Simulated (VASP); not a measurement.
# GaN (P6_3mc) in VASP: single point with PBE

Aim: the single point of GaN with PBE.

All numbers are computed with VASP 6.6.1; they aren't measurements. Logs are shortened: lines on timing, memory, paths and dates and some standing lists are left out, and cuts for length are marked.

## Step 1: The cell of the first run

Symmetry: P6_3mc, No. 186, hexagonal system. The conventional cell has a = 3.190 Å, b = 3.190 Å, c = 5.190 Å, α = 90.00°, β = 90.00°, γ = 120.00°. Ga (site symmetry 3m) has 4 N at 1.95 to 1.96 Å within 2.6 Å. Within 2.6 Å of N (site symmetry 3m) lie 4 Ga at 1.95 to 1.96 Å.

## Step 2: Single point, PBE

Input file INCAR:

```
  PREC = Accurate
  ENCUT = 600
  EDIFF = 1E-6
  ISMEAR = 0
  SIGMA = 0.1
  LREAL = F
  LASPH = T
  NELM = 120
  ALGO = Normal
  ISIF = 2
  LWAVE = F
  LCHARG = T
  GGA = PE
  LELF = T
  LVHAR = T
  NBANDS = 26
  GGA_COMPAT = F
```

Input file KPOINTS:

```
regular mesh
0
Gamma
  6 6 4
```

Input file POSCAR:

```
GaN
1.0
    3.1900000000      0.0000000000      0.0000000000
   -1.5950000000      2.7626210000      0.0000000000
    0.0000000000      0.0000000000      5.1900000000
Ga N
2 2
Direct
    0.3333333000      0.6666667000      0.0000000000
    0.6666667000      0.3333333000      0.5000000000
    0.3333333000      0.6666667000      0.3770000000
    0.6666667000      0.3333333000      0.8770000000
```

Potentials or basis: VASP PAW PBE potentials, release 64 (Ga_d, N).

Launch:

```console
> cat potpaw_PBE.64/Ga_d/POTCAR potpaw_PBE.64/N/POTCAR > POTCAR
> mpirun -np 1 vasp_std > vasp.out
```

OUTCAR:

```text
PREC = Accurate
   ENCUT = 600
   EDIFF = 1E-6
   ISMEAR = 0
   LREAL = F
   LASPH = T
   NELM = 120
   ISIF = 2
   GGA = PE

 ion  position               nearest neighbor table
   1  0.333  0.667  0.000-   4 1.95   4 1.95   4 1.95   3 1.96
   2  0.667  0.333  0.500-   3 1.95   3 1.95   3 1.95   4 1.96
   3  0.333  0.667  0.377-   2 1.95   2 1.95   2 1.95   1 1.96
   4  0.667  0.333  0.877-   1 1.95   1 1.95   1 1.95   2 1.96

  LATTYP: Found a hexagonal cell.
 ALAT       =     3.1900000000
 C/A-ratio  =     1.6269592476

  Lattice vectors:

 A1 = (   3.1900000000,   0.0000000000,   0.0000000000)
 A2 = (  -1.5950000000,   2.7626210000,   0.0000000000)
 A3 = (   0.0000000000,   0.0000000000,   5.1900000000)

Analysis of symmetry for initial positions (statically):
=====================================================================
 Subroutine PRICEL returns:
 Original cell was already a primitive cell.

 Routine SETGRP: Setting up the symmetry group for a
 hexagonal supercell.

 Subroutine GETGRP returns: Found 12 space group operations
 (whereof  6 operations were pure point group operations)
 out of a pool of 24 trial point group operations.

The static configuration has the point symmetry C_3v.
 The point group associated with its full space group is C_6v.

Analysis of symmetry for dynamics (positions and initial velocities):
=====================================================================
 Subroutine PRICEL returns:
 Original cell was already a primitive cell.

 Routine SETGRP: Setting up the symmetry group for a
 hexagonal supercell.

 Subroutine GETGRP returns: Found 12 space group operations
 (whereof  6 operations were pure point group operations)
 out of a pool of 24 trial point group operations.

The dynamic configuration has the point symmetry C_3v.
 The point group associated with its full space group is C_6v.

 Subroutine INISYM returns: Found 12 space group operations
 (whereof  6 operations are pure point group operations),
 and found     1 'primitive' translations

----------------------------------------------------------------------------------------

                                     Primitive cell

  volume of cell :      45.7382

  direct lattice vectors                    reciprocal lattice vectors
     3.190000000  0.000000000  0.000000000     0.313479624  0.180987548  0.000000000
    -1.595000000  2.762621000  0.000000000     0.000000000  0.361975095  0.000000000
     0.000000000  0.000000000  5.190000000     0.000000000  0.000000000  0.192678227

  length of vectors
     3.190000000  3.189999967  5.190000000     0.361975092  0.361975095  0.192678227

  position of ions in fractional coordinates (direct lattice)
     0.333333300  0.666666700  0.000000000
     0.666666700  0.333333300  0.500000000
     0.333333300  0.666666700  0.377000000
     0.666666700  0.333333300  0.877000000

  ion indices of the primitive-cell ions
   primitive index   ion index
                 1           1
                 2           2
                 3           3
                 4           4

----------------------------------------------------------------------------------------

 KPOINTS: regular mesh

Automatic generation of k-mesh.
 Grid dimensions read from file:
 generate k-points for:    6    6    4

 Generating k-lattice:

  Cartesian coordinates                     Fractional coordinates (reciprocal lattice)
     0.052246604  0.030164591  0.000000000     0.166666667  0.000000000  0.000000000
     0.000000000  0.060329183  0.000000000     0.000000000  0.166666667  0.000000000
     0.000000000  0.000000000  0.048169557     0.000000000  0.000000000  0.250000000

  Length of vectors
     0.060329182  0.060329183  0.048169557

  Shift w.r.t. Gamma in fractional coordinates (k-lattice)
     0.000000000  0.000000000  0.000000000

 Subroutine IBZKPT returns following result:
 ===========================================

 Found     21 irreducible k-points:

 Following reciprocal coordinates:
            Coordinates               Weight
  0.000000  0.000000  0.000000      1.000000
  0.166667 -0.000000  0.000000      6.000000
  0.333333 -0.000000  0.000000      6.000000
  0.500000 -0.000000  0.000000      3.000000
  0.166667  0.166667  0.000000      6.000000
  0.333333  0.166667  0.000000     12.000000
[... 13 lines left out ...]
  0.333333  0.166667  0.500000     12.000000
  0.333333  0.333333  0.500000      2.000000
   k-points           NKPTS =     21   k-points in BZ     NKDIM =     21   number of bands    NBANDS=     26
   number of dos      NEDOS =    301   number of ions     NIONS =      4
   total plane-waves  NPLWV =  32928
   dimension x,y,z NGX =    28 NGY =   28 NGZ =   42
   dimension x,y,z NGXF=    56 NGYF=   56 NGZF=   84
   ions per type =               2   2
   NGX,Y,Z   is equivalent  to a cutoff of  14.59, 14.59, 13.45 a.u.
   NGXF,Y,Z  is equivalent  to a cutoff of  29.18, 29.18, 26.91 a.u.
 SYSTEM =  unknown system
   PREC   = accura    normal or accurate (medium, high low for compatibility)
   ISTART =      0    job   : 0-new  1-cont  2-samecut
   ICHARG =      2    charge: 1-file 2-atom 10-const
   ISPIN  =      1    spin polarized calculation?
   LNONCOLLINEAR =      F non collinear calculations
   LSORBIT =      F    spin-orbit coupling
   LASPH  =      T    aspherical Exc in radial PAW
   ENCUT  =  600.0 eV  44.10 Ry    6.64 a.u.   6.37  6.37 10.37*2*pi/ulx,y,z
   NELM   =    120;   NELMIN=  2; NELMDL= -5     # of ELM steps
   EDIFF  = 0.1E-05   stopping-criterion for ELM
   LREAL  =      F    real-space projection
   EDIFFG = 0.1E-04   stopping-criterion for IOM
   NSW    =      0    number of steps for IOM
   IBRION =     -1    ionic relax: 0-MD 1-quasi-New 2-CG
   NFREE  =      0    steps in history (QN), initial steepest desc. (CG)
   ISIF   =      2    stress and relaxation
   ISYM   =      2    0-nonsym 1-usesym 2-fastsym
   POTIM  = 0.5000    time-step for ionic-motion
   TEBEG  =    0.0;   TEEND  =   0.0 temperature during run
   PSTRESS=    0.0 pullay stress
   NELECT =      36.0000    total number of electrons
   NUPDOWN=      -1.0000    fix difference up-down
   EMIN   =  10.00;   EMAX   =-10.00  energy-range for DOS
   EFERMI =   0.00;   METHOD = LEGACY
   ISMEAR =     0;   SIGMA  =   0.10  broadening in eV -4-tet -1-fermi 0-gaus
   EFERMI_NEDOS =   21; number of points for ismear=-14 and -15
   IALGO  =     38    algorithm
   IMIX   =      4    mixing-type and parameters
     AMIX     =   0.40;   BMIX     =  1.00
     AMIX_MAG =   1.60;   BMIX_MAG =  1.00
  volume/ion in A,a.u.               =      11.43        77.16
  Fermi-wavevector in a.u.,A,eV,Ry     =   1.511527  2.856372 31.085415  2.284714
  Thomas-Fermi vector in A             =   2.621572
   LORBIT       =      0    0 simple, 1 ext, 2 COOP (PROOUT), +10 PAW based schemes
   GGA     = PE    functional components
   LHFCALC =     F    Hartree Fock is set to
   AEXX    =    0.0000 exact exchange contribution
   IVDW    =     0    specifies the selected vdW correction
   LEPSILON=     F    determine dielectric tensor
   LRPA    =     F    only Hartree local field effects (RPA)
 non-spin polarized calculation
 Gauss-broadening in eV      SIGMA  =   0.10
  energy-cutoff  :      600.00
  volume of cell :       45.74
 maximum number of plane-waves:      1550
 NGX is ok and might be reduce to    28

 number of electron      35.9999996 magnetization

 Free energy of the ion-electron system (eV)
  ---------------------------------------------------
  ext. energy  EPLUGINS =         0.00000000
  ---------------------------------------------------
  free energy    TOTEN  =       -24.30480349 eV

  energy without entropy =      -24.30480349  energy(sigma->0) =      -24.30480349

 E-fermi :   5.7671     XC(G=0): -11.6628

 val. band max:        5.3062965560   @ k =   0.0000   0.0000   0.0000
 cond. band min:       7.2140306126   @ k =   0.0000   0.0000   0.0000
 fundamental gap:      1.9077340566
 Fermi energy:         5.7670763970

 k-point     1 :       0.0000    0.0000    0.0000
  band No.  band energies     occupation
      1     -10.6621      2.00000
      2      -9.7454      2.00000
      3      -8.1303      2.00000
      4      -8.1155      2.00000
      5      -8.1155      2.00000
      6      -8.0544      2.00000
[... 18 lines left out ...]
     25      16.9966      0.00000
     26      16.9966      0.00000

 k-point     2 :       0.1667   -0.0000    0.0000
  band No.  band energies     occupation
      1     -10.4078      2.00000
      2      -9.6840      2.00000
      3      -8.1005      2.00000
      4      -8.0810      2.00000
      5      -8.0360      2.00000
      6      -8.0059      2.00000
[... 18 lines left out ...]
     25      16.6774      0.00000
     26      17.5141      0.00000

 k-point     3 :       0.3333   -0.0000    0.0000
  band No.  band energies     occupation
      1      -9.9396      2.00000
      2      -9.6009      2.00000
      3      -8.0630      2.00000
      4      -8.0444      2.00000
      5      -7.9624      2.00000
      6      -7.9038      2.00000
[... 18 lines left out ...]
     25      16.9040      0.00000
     26      18.4855      0.00000

 k-point     4 :       0.5000   -0.0000    0.0000
  band No.  band energies     occupation
      1      -9.7558      2.00000
      2      -9.5787      2.00000
      3      -8.0661      2.00000
      4      -8.0420      2.00000
      5      -7.9453      2.00000
      6      -7.9037      2.00000
[... 18 lines left out ...]
     25      17.7420      0.00000
     26      18.6103      0.00000
[... 409 lines left out ...]
      1      -9.7475      2.00000
      2      -9.7475      2.00000
      3      -8.0304      2.00000
      4      -8.0304      2.00000
      5      -8.0049      2.00000
      6      -8.0049      2.00000
[... 18 lines left out ...]
     25      17.0584      0.00000
     26      17.0584      0.00000

 k-point    20 :       0.3333    0.1667    0.5000
  band No.  band energies     occupation
      1      -9.6108      2.00000
      2      -9.6108      2.00000
      3      -8.0327      2.00000
      4      -8.0327      2.00000
      5      -7.9647      2.00000
      6      -7.9646      2.00000
[... 18 lines left out ...]
     25      17.7280      0.00000
     26      17.7280      0.00000

 k-point    21 :       0.3333    0.3333    0.5000
  band No.  band energies     occupation
      1      -9.5735      2.00000
      2      -9.5735      2.00000
      3      -7.9964      2.00000
      4      -7.9964      2.00000
      5      -7.9800      2.00000
      6      -7.9800      2.00000
[... 18 lines left out ...]
     25      19.3154      0.00000
     26      19.3301      0.00000

------------------------ aborting loop because EDIFF is reached ----------------------------------------

  FORCE on cell =-STRESS in cart. coord.  units (eV):
  Direction    XX          YY          ZZ          XY          YZ          ZX
  --------------------------------------------------------------------------------------
  -------------------------------------------------------------------------------------
  Total        1.4037900      1.4037899      1.4863712      0.0000000      0.0000000      0.0000000
  in kB       49.1737540     49.1737526     52.0665162      0.0000000      0.0000000      0.0000000
  external PRESSURE =      50.1380076 kB  Pullay stress =       0.0000000 kB

 VOLUME and BASIS-vectors are now :
 -----------------------------------------------------------------------------
  energy-cutoff  :      600.00
  volume of cell :       45.74
      direct lattice vectors                 reciprocal lattice vectors
     3.190000000  0.000000000  0.000000000     0.313479624  0.180987548  0.000000000
    -1.595000000  2.762621000  0.000000000     0.000000000  0.361975095  0.000000000
     0.000000000  0.000000000  5.190000000     0.000000000  0.000000000  0.192678227

 POSITION                                       TOTAL-FORCE (eV/Angst)
 -----------------------------------------------------------------------------------
     -0.00000      1.84175      0.00000         0.000000     -0.000000      0.007682
      1.59500      0.92087      2.59500        -0.000000      0.000000      0.007682
     -0.00000      1.84175      1.95663        -0.000000      0.000000     -0.007682
      1.59500      0.92087      4.55163         0.000000      0.000000     -0.007682
 -----------------------------------------------------------------------------------
    total drift:                               -0.000104      0.000060     -0.000419

  FREE ENERGIE OF THE ION-ELECTRON SYSTEM (eV)
  ---------------------------------------------------
  free  energy   TOTEN  =       -24.3048034853 eV

  energy  without entropy=      -24.3048034853  energy(sigma->0) =      -24.30480349
```

Run time: 37 s. Hardware: 1 thread of Intel Xeon 8481C, shared host; peak memory 0.18 GiB.

Results:

- Free energy: -24.3048 eV
- Pressure: 5.0 GPa
- Largest force: 0.008 eV/Å
- Band gap on the k mesh: 1.91 eV

Forces in eV/Å, atoms in the order of the input:
```
Ga   0.000  0.000  0.008
Ga   0.000  0.000  0.008
N    0.000  0.000 -0.008
N    0.000  0.000 -0.008
```

Caveat: the cell stands under pressure.
